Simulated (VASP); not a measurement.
A run of VASP 6.6.1:

INCAR

```
SYSTEM = NbBr3
PREC = Accurate
ENCUT = 500
EDIFF = 1E-6
ISMEAR = 0
SIGMA = 0.05
LREAL = .FALSE.
LASPH = .TRUE.
NELM = 200
ALGO = Normal
ISIF = 2
LWAVE = .FALSE.
LCHARG = .TRUE.
ISPIN = 2
MAGMOM = 1.15 -1.15 0 0 0 0 0 0
LORBIT = 11
LMAXMIX = 4
GGA = PE
LELF = .TRUE.
LVHAR = .TRUE.
NBANDS = 48
GGA_COMPAT = .FALSE.
```

Contents of KPOINTS:

```
Automatic mesh
0
G
  6 6 3
  0 0 0
```

The input POSCAR:

```
NbBr3
1.0
    5.1966798028      0.0000000000      0.0000000000
    0.0000000000      5.2373579769      5.2373579768
    0.0000000000      0.0000000000     10.4747159538
Nb Br
2 6
Direct
    0.0000000000      0.0000000000      0.0000000000
    0.0000000000      0.0000000000      0.5000000000
    0.5000000000      0.0000000000      0.0000000000
    0.0000000000      0.0000000000      0.2499999511
    0.0000000000      0.4999999022      0.7500000489
    0.5000000000      0.0000000000      0.5000000000
    0.0000000000      0.0000000000      0.7500000489
    0.0000000000      0.5000000978      0.2499999511
```

Potentials or basis: VASP PAW PBE potentials, release 64 (Nb_sv, Br).

Run with:

```bash
$ cat potpaw_PBE.64/Nb_sv/POTCAR potpaw_PBE.64/Br/POTCAR > POTCAR
$ mpirun -np 1 vasp_std > vasp.out
```

Hardware: 1 thread of Oxide Virtual Turin-like Processor, on a shared host.

Problem. Estimate the wall time of this run.

Solution. Run time: 34 min on 1 thread of Oxide Virtual Turin-like Processor (shared host), peak memory 0.79 GiB. Counts: scf iterations 18, k points 24.
